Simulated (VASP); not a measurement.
# Ba (Pm-3m) in VASP: single point with r2SCAN

Aim: the single point of Ba with r2SCAN.

All numbers are computed with VASP 6.6.1; they aren't measurements. Logs are shortened: lines on timing, memory, paths and dates and some standing lists are left out, and cuts for length are marked.

### Step 1. The cell of the first run

Symmetry: Pm-3m, No. 221, cubic system. Conventional cell: a = 3.918 Å, b = 3.918 Å, c = 3.918 Å, α = 90.00°, β = 90.00°, γ = 90.00°. Within 5.1 Å of Ba (site symmetry m-3m) lie 6 Ba at 3.92 Å.

This isn't the form of Ba at room conditions, which is bcc.

### Step 2. Single point, r2SCAN

POSCAR

```
Ba
1.0
    3.9177175405      0.0000000000      0.0000000000
    0.0000000000      3.9177175405      0.0000000000
    0.0000000000      0.0000000000      3.9177175405
Ba
1
Direct
    0.0000000000      0.0000000000      0.0000000000
```

INCAR.step1

```
ALGO     = Normal         # electronic algorithm
EDIFF    = 1E-5           # SCF threshold, eV
ENCUT    = 550            # plane-wave cutoff, eV
GGA      = PE             # functional
GGA_COMPAT= F            
ISMEAR   = 0              # smearing method
LASPH    = T              # aspherical terms in the spheres
LCHARG   = F              # write CHGCAR
LREAL    = F              # projectors in reciprocal space
LWAVE    = T              # write WAVECAR
NBANDS   = 11             # bands
NELM     = 120            # most SCF steps
PREC     = Accurate       # precision mode
SIGMA    = 0.1            # smearing width, eV
```

INCAR.step2

```
ALGO     = Normal         # electronic algorithm
EDIFF    = 1E-6           # SCF threshold, eV
ENCUT    = 550            # plane-wave cutoff, eV
GGA_COMPAT= F            
ISIF     = 2              # what is computed and relaxed
ISMEAR   = 0              # smearing method
ISTART   = 1            
LASPH    = T              # aspherical terms in the spheres
LCHARG   = F              # write CHGCAR
LMIXTAU  = T            
LREAL    = F              # projectors in reciprocal space
LWAVE    = F              # write WAVECAR
METAGGA  = R2SCAN         # meta-GGA
NBANDS   = 11             # bands
NELM     = 120            # most SCF steps
PREC     = Accurate       # precision mode
SIGMA    = 0.1            # smearing width, eV
```

KPOINTS

```
k-points
0
Gamma
  6 6 6
```

Potentials or basis: VASP PAW PBE potentials, release 64 (Ba_sv).

Started as:

```bash
$ cat potpaw_PBE.64/Ba_sv/POTCAR > POTCAR
$ cp INCAR.step1 INCAR
$ mpirun -np 1 vasp_std > vasp.out
$ cp INCAR.step2 INCAR
$ mpirun -np 1 vasp_std > vasp.out
```

OUTCAR:

```text
EDIFF = 1E-6
   ENCUT = 550
   ISIF = 2
   ISMEAR = 0
   ISTART = 1
   LASPH = T
   LREAL = F
   METAGGA = R2SCAN
   NELM = 120
   PREC = Accurate

 ion  position               nearest neighbor table
   1  0.000  0.000  0.000-

  LATTYP: Found a simple cubic cell.
 ALAT       =     3.9177175405

  Lattice vectors:

 A1 = (   3.9177175405,   0.0000000000,   0.0000000000)
 A2 = (   0.0000000000,   3.9177175405,   0.0000000000)
 A3 = (   0.0000000000,   0.0000000000,   3.9177175405)

Analysis of symmetry for initial positions (statically):
=====================================================================
 Subroutine PRICEL returns:
 Original cell was already a primitive cell.

 Routine SETGRP: Setting up the symmetry group for a
 simple cubic supercell.

 Subroutine GETGRP returns: Found 48 space group operations
 (whereof 48 operations were pure point group operations)
 out of a pool of 48 trial point group operations.

The static configuration has the point symmetry O_h .

Analysis of symmetry for dynamics (positions and initial velocities):
=====================================================================
 Subroutine PRICEL returns:
 Original cell was already a primitive cell.

 Routine SETGRP: Setting up the symmetry group for a
 simple cubic supercell.

 Subroutine GETGRP returns: Found 48 space group operations
 (whereof 48 operations were pure point group operations)
 out of a pool of 48 trial point group operations.

The dynamic configuration has the point symmetry O_h .

 Subroutine INISYM returns: Found 48 space group operations
 (whereof 48 operations are pure point group operations),
 and found     1 'primitive' translations

----------------------------------------------------------------------------------------

                                     Primitive cell

  volume of cell :      60.1311

  direct lattice vectors                    reciprocal lattice vectors
     3.917717540  0.000000000  0.000000000     0.255250663  0.000000000  0.000000000
     0.000000000  3.917717540  0.000000000     0.000000000  0.255250663  0.000000000
     0.000000000  0.000000000  3.917717540     0.000000000  0.000000000  0.255250663

  length of vectors
     3.917717540  3.917717540  3.917717540     0.255250663  0.255250663  0.255250663

  position of ions in fractional coordinates (direct lattice)
     0.000000000  0.000000000  0.000000000

  ion indices of the primitive-cell ions
   primitive index   ion index
                 1           1

----------------------------------------------------------------------------------------

 KPOINTS: k-points

Automatic generation of k-mesh.
 Grid dimensions read from file:
 generate k-points for:    6    6    6

 Generating k-lattice:

  Cartesian coordinates                     Fractional coordinates (reciprocal lattice)
     0.042541777  0.000000000  0.000000000     0.166666667  0.000000000  0.000000000
     0.000000000  0.042541777  0.000000000     0.000000000  0.166666667  0.000000000
     0.000000000  0.000000000  0.042541777     0.000000000  0.000000000  0.166666667

  Length of vectors
     0.042541777  0.042541777  0.042541777

  Shift w.r.t. Gamma in fractional coordinates (k-lattice)
     0.000000000  0.000000000  0.000000000

 Subroutine IBZKPT returns following result:
 ===========================================

 Found     20 irreducible k-points:

 Following reciprocal coordinates:
            Coordinates               Weight
  0.000000  0.000000  0.000000      1.000000
  0.166667  0.000000  0.000000      6.000000
  0.333333  0.000000  0.000000      6.000000
  0.500000  0.000000  0.000000      3.000000
  0.166667  0.166667  0.000000     12.000000
  0.333333  0.166667  0.000000     24.000000
[... 12 lines left out ...]
  0.500000  0.500000  0.333333      6.000000
  0.500000  0.500000  0.500000      1.000000
   k-points           NKPTS =     20   k-points in BZ     NKDIM =     20   number of bands    NBANDS=     11
   number of dos      NEDOS =    301   number of ions     NIONS =      1
   total plane-waves  NPLWV =  27000
   dimension x,y,z NGX =    30 NGY =   30 NGZ =   30
   dimension x,y,z NGXF=    60 NGYF=   60 NGZF=   60
   ions per type =               1
   NGX,Y,Z   is equivalent  to a cutoff of  12.73, 12.73, 12.73 a.u.
   NGXF,Y,Z  is equivalent  to a cutoff of  25.46, 25.46, 25.46 a.u.
 SYSTEM =  unknown system
   PREC   = accura    normal or accurate (medium, high low for compatibility)
   ISTART =      1    job   : 0-new  1-cont  2-samecut
   ICHARG =      0    charge: 1-file 2-atom 10-const
   ISPIN  =      1    spin polarized calculation?
   LNONCOLLINEAR =      F non collinear calculations
   LSORBIT =      F    spin-orbit coupling
   LASPH  =      T    aspherical Exc in radial PAW
   ENCUT  =  550.0 eV  40.42 Ry    6.36 a.u.   7.49  7.49  7.49*2*pi/ulx,y,z
   NELM   =    120;   NELMIN=  2; NELMDL=  0     # of ELM steps
   EDIFF  = 0.1E-05   stopping-criterion for ELM
   LREAL  =      F    real-space projection
   EDIFFG = 0.1E-04   stopping-criterion for IOM
   NSW    =      0    number of steps for IOM
   IBRION =     -1    ionic relax: 0-MD 1-quasi-New 2-CG
   NFREE  =      0    steps in history (QN), initial steepest desc. (CG)
   ISIF   =      2    stress and relaxation
   ISYM   =      2    0-nonsym 1-usesym 2-fastsym
   POTIM  = 0.5000    time-step for ionic-motion
   TEBEG  =    0.0;   TEEND  =   0.0 temperature during run
   PSTRESS=    0.0 pullay stress
   NELECT =      10.0000    total number of electrons
   NUPDOWN=      -1.0000    fix difference up-down
   EMIN   =  10.00;   EMAX   =-10.00  energy-range for DOS
   EFERMI =   0.00;   METHOD = LEGACY
   ISMEAR =     0;   SIGMA  =   0.10  broadening in eV -4-tet -1-fermi 0-gaus
   EFERMI_NEDOS =   21; number of points for ismear=-14 and -15
   IALGO  =     38    algorithm
   IMIX   =      4    mixing-type and parameters
     AMIX     =   0.40;   BMIX     =  1.00
     AMIX_MAG =   1.60;   BMIX_MAG =  1.00
  volume/ion in A,a.u.               =      60.13       405.78
  Fermi-wavevector in a.u.,A,eV,Ry     =   0.900275  1.701272 11.027448  0.810495
  Thomas-Fermi vector in A             =   2.023212
   LORBIT       =      0    0 simple, 1 ext, 2 COOP (PROOUT), +10 PAW based schemes
   METAGGA = R2SCAN    functional components
   LHFCALC =     F    Hartree Fock is set to
   AEXX    =    0.0000 exact exchange contribution
   IVDW    =     0    specifies the selected vdW correction
   LEPSILON=     F    determine dielectric tensor
   LRPA    =     F    only Hartree local field effects (RPA)
 non-spin polarized calculation
 Gauss-broadening in eV      SIGMA  =   0.10
  energy-cutoff  :      550.00
  volume of cell :       60.13
 maximum number of plane-waves:      1791
 NGX is ok and might be reduce to    30

 number of electron      10.0000001 magnetization

 Free energy of the ion-electron system (eV)
  ---------------------------------------------------
  ext. energy  EPLUGINS =         0.00000000
  ---------------------------------------------------
  free energy    TOTEN  =       -26.16741601 eV

  energy without entropy =      -26.16243122  energy(sigma->0) =      -26.16492361

 E-fermi :   1.8818     XC(G=0):  -7.9703

 val. band max:        1.8267374637   @ k =   0.5000   0.1667   0.1667
 cond. band min:       1.9671484751   @ k =   0.5000   0.1667   0.0000
 fundamental gap:      0.1404110114
 Fermi energy:         1.8817778835

 k-point     1 :       0.0000    0.0000    0.0000
  band No.  band energies     occupation
      1     -28.3892      2.00000
      2     -12.7913      2.00000
      3     -12.7913      2.00000
      4     -12.7913      2.00000
      5      -0.8626      2.00000
      6       2.0160      0.05768
      7       2.0160      0.05768
      8       7.0741      0.00000
      9       7.0741      0.00000
     10       7.0741      0.00000
     11      10.0570      0.00000

 k-point     2 :       0.1667    0.0000    0.0000
  band No.  band energies     occupation
      1     -28.3724      2.00000
      2     -12.9980      2.00000
      3     -12.7731      2.00000
      4     -12.7731      2.00000
      5      -0.4388      2.00000
      6       2.1560      0.00011
      7       2.4336      0.00000
      8       6.1856      0.00000
      9       6.1856      0.00000
     10       7.1401      0.00000
     11       8.6710      0.00000

 k-point     3 :       0.3333    0.0000    0.0000
  band No.  band energies     occupation
      1     -28.3385      2.00000
      2     -13.3812      2.00000
      3     -12.7362      2.00000
      4     -12.7362      2.00000
      5       0.5253      2.00000
      6       2.4758      0.00000
      7       2.9403      0.00000
      8       5.1019      0.00000
      9       5.1019      0.00000
     10       7.2788      0.00000
     11       7.9982      0.00000

 k-point     4 :       0.5000    0.0000    0.0000
  band No.  band energies     occupation
      1     -28.3213      2.00000
      2     -13.5602      2.00000
      3     -12.7176      2.00000
      4     -12.7176      2.00000
      5       1.2959      2.00000
      6       2.5737      0.00000
      7       2.6629      0.00000
      8       4.6941      0.00000
      9       4.6941      0.00000
     10       7.3519      0.00000
     11       9.1311      0.00000

 k-point     5 :       0.1667    0.1667    0.0000
  band No.  band energies     occupation
      1     -28.3558      2.00000
      2     -12.9878      2.00000
      3     -12.9649      2.00000
      4     -12.7552      2.00000
      5      -0.0330      2.00000
      6       2.4065      0.00000
      7       2.7423      0.00000
      8       5.2235      0.00000
      9       6.1144      0.00000
     10       6.4923      0.00000
     11       9.4309      0.00000
[... 155 lines left out ...]
 k-point    17 :       0.3333    0.3333    0.3333
  band No.  band energies     occupation
      1     -28.2409      2.00000
      2     -13.2402      2.00000
      3     -13.2138      2.00000
      4     -13.2138      2.00000
      5       1.5464      2.00000
      6       2.6590      0.00000
      7       2.6590      0.00000
      8       5.6805      0.00000
      9       5.6805      0.00000
     10       6.1276      0.00000
     11       8.2940      0.00000

 k-point    18 :       0.5000    0.3333    0.3333
  band No.  band energies     occupation
      1     -28.2246      2.00000
      2     -13.3881      2.00000
      3     -13.2050      2.00000
      4     -13.1884      2.00000
      5       1.5235      2.00000
      6       2.2502      0.00000
      7       2.5817      0.00000
      8       5.7637      0.00000
      9       6.1010      0.00000
     10       7.5668      0.00000
     11       8.4047      0.00000

 k-point    19 :       0.5000    0.5000    0.3333
  band No.  band energies     occupation
      1     -28.2085      2.00000
      2     -13.3599      2.00000
      3     -13.3599      2.00000
      4     -13.1715      2.00000
      5       1.4067      2.00000
      6       2.2166      0.00000
      7       2.2166      0.00000
      8       6.0213      0.00000
      9       6.7650      0.00000
     10       8.6966      0.00000
     11       8.8512      0.00000

 k-point    20 :       0.5000    0.5000    0.5000
  band No.  band energies     occupation
      1     -28.1925      2.00000
      2     -13.3326      2.00000
      3     -13.3326      2.00000
      4     -13.3326      2.00000
      5       1.7663      1.89749
      6       1.7663      1.89749
      7       1.7663      1.89749
      8       5.8762      0.00000
      9       8.7432      0.00000
     10       8.7432      0.00000
     11       9.3981      0.00000

------------------------ aborting loop because EDIFF is reached ----------------------------------------

  FORCE on cell =-STRESS in cart. coord.  units (eV):
  Direction    XX          YY          ZZ          XY          YZ          ZX
  --------------------------------------------------------------------------------------
  -------------------------------------------------------------------------------------
  Total        0.0577007      0.0577007      0.0577007     -0.0000000      0.0000000      0.0000000
  in kB        1.5374193      1.5374193      1.5374193     -0.0000000      0.0000000      0.0000000
  external PRESSURE =       1.5374193 kB  Pullay stress =       0.0000000 kB

 VOLUME and BASIS-vectors are now :
 -----------------------------------------------------------------------------
  energy-cutoff  :      550.00
  volume of cell :       60.13
      direct lattice vectors                 reciprocal lattice vectors
     3.917717540  0.000000000  0.000000000     0.255250663  0.000000000  0.000000000
     0.000000000  3.917717540  0.000000000     0.000000000  0.255250663  0.000000000
     0.000000000  0.000000000  3.917717540     0.000000000  0.000000000  0.255250663

 POSITION                                       TOTAL-FORCE (eV/Angst)
 -----------------------------------------------------------------------------------
      0.00000      0.00000      0.00000         0.000000      0.000000      0.000000
 -----------------------------------------------------------------------------------
    total drift:                                0.000000      0.000000     -0.000000

  FREE ENERGIE OF THE ION-ELECTRON SYSTEM (eV)
  ---------------------------------------------------
  free  energy   TOTEN  =       -26.1674160094 eV

  energy  without entropy=      -26.1624312192  energy(sigma->0) =      -26.16492361
```

It took 43 s on 1 thread of Intel Xeon 8481C, shared host; peak memory 0.17 GiB.

What came out:

```
Free energy            : -26.1674 eV
Pressure               : 0.2 GPa
Band gap on the k mesh : zero (bands 5 and 6 overlap by 0.06 eV)
```

Caveat: the PAW data sets were made with another functional, which shifts forces and pressure a little; spin-orbit coupling is left out, which moves the levels of the heavy elements.

The gap in the log of VASP goes by the Fermi energy; the results here count the filled bands.